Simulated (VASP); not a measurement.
Bi2Se3, 5 atoms in the cell. The structure is trigonal, space group R-3m (No. 166). The conventional cell has a = 4.397 Å, b = 4.397 Å, c = 30.520 Å, α = 90.00°, β = 90.00°, γ = 120.00°. Within 3.9 Å of Bi (site symmetry 3m) lie 6 Se at 2.96 to 3.17 Å. Within 4.4 Å of Se (site symmetry -3m) lie 6 Bi at 3.17 Å and 12 Se at 4.27 to 4.40 Å. Se (site symmetry 3m) has 3 Bi at 2.96 Å within 3.9 Å.  This cell differs from its parent crystal: strain +0.050 along x and y, -0.025 along z.

- Program: VASP 6.6.1
- Task: single point
- Functional: PBE
- Potentials or basis: VASP PAW PBE potentials, release 64 (Bi_d, Se)
- Cutoff: 520 eV
- k mesh: 6 × 6 × 6
- Occupations: gaussian, width 0.05 eV
- Spin: no spin polarisation
- Dipole correction: no
- Further INCAR settings: ALGO = Normal; EDIFF = 1e-07; NBANDS = 32

Potentials or basis: VASP PAW PBE potentials, release 64 (Bi_d, Se).

Launch:

```bash
$ cat potpaw_PBE.64/Bi_d/POTCAR potpaw_PBE.64/Se/POTCAR > POTCAR
$ mpirun -np 1 vasp_std > vasp.out
```

Hardware: 1 thread of AMD EPYC 9R45 96-Core Processor (Zen 5), on a shared host.

**Question.** Estimate the wall time of this run.

**Answer.** Wall time 12 min on 1 thread of AMD EPYC 9R45 96-Core Processor (Zen 5) (shared host), peak memory 0.9 GiB. Counts: scf iterations 15, k points 32.
